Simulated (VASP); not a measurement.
Set up this calculation in VASP 6.6.1, as the native input.

```
Task                   : single point
Functional             : LDA
Potentials or basis    : VASP PAW LDA potentials, release 64 (Ca_sv, O)
Cutoff                 : 600 eV
k mesh                 : 10 × 10 × 10
Occupations            : gaussian, width 0.02 eV
Spin                   : no spin polarisation
Dipole correction      : no
Further INCAR settings : ALGO = Normal; EDIFF = 1e-06; NBANDS = 15
```

The structure of CaO lies in POSCAR:

```
CaO
1.0
    0.0000000000      2.2152968282      2.2152968282
    2.2152968282      0.0000000000      2.2152968282
    2.2152968282      2.2152968282      0.0000000000
Ca O
1 1
Direct
    0.0000000000      0.0000000000      0.0000000000
    0.5000000000      0.5000000000      0.5000000000
```

The input as run:

INCAR

```
PREC     = Accurate       # precision mode
ENCUT    = 600            # plane-wave cutoff, eV
EDIFF    = 1E-6           # SCF threshold, eV
ISMEAR   = 0              # smearing method
SIGMA    = 0.02           # smearing width, eV
LREAL    = F              # projectors in reciprocal space
LASPH    = T              # aspherical terms in the spheres
NELM     = 120            # most SCF steps
ALGO     = Normal         # electronic algorithm
ISIF     = 2              # what is computed and relaxed
LWAVE    = F              # write WAVECAR
LCHARG   = F              # write CHGCAR
GGA      = CA             # functional
NBANDS   = 15             # bands
GGA_COMPAT= F
```

KPOINTS

```
regular mesh
0
Gamma
  10 10 10
```

Potentials or basis: VASP PAW LDA potentials, release 64 (Ca_sv, O).

Run with:

```sh
$ cat potpaw_LDA.64/Ca_sv/POTCAR potpaw_LDA.64/O/POTCAR > POTCAR
$ mpirun -np 1 vasp_std > vasp.out
```

It gave:

```json
{
  "Pressure": "36.9 GPa",
  "Band gap on the k mesh": "3.17 eV (least direct gap 3.42 eV)"
}
```

Caveat: the cell stands under pressure.

Wall time 26 s on 1 thread of Intel(R) Xeon(R) Processor (Emerald Rapids), with other jobs on the host, peak memory 0.16 GiB.
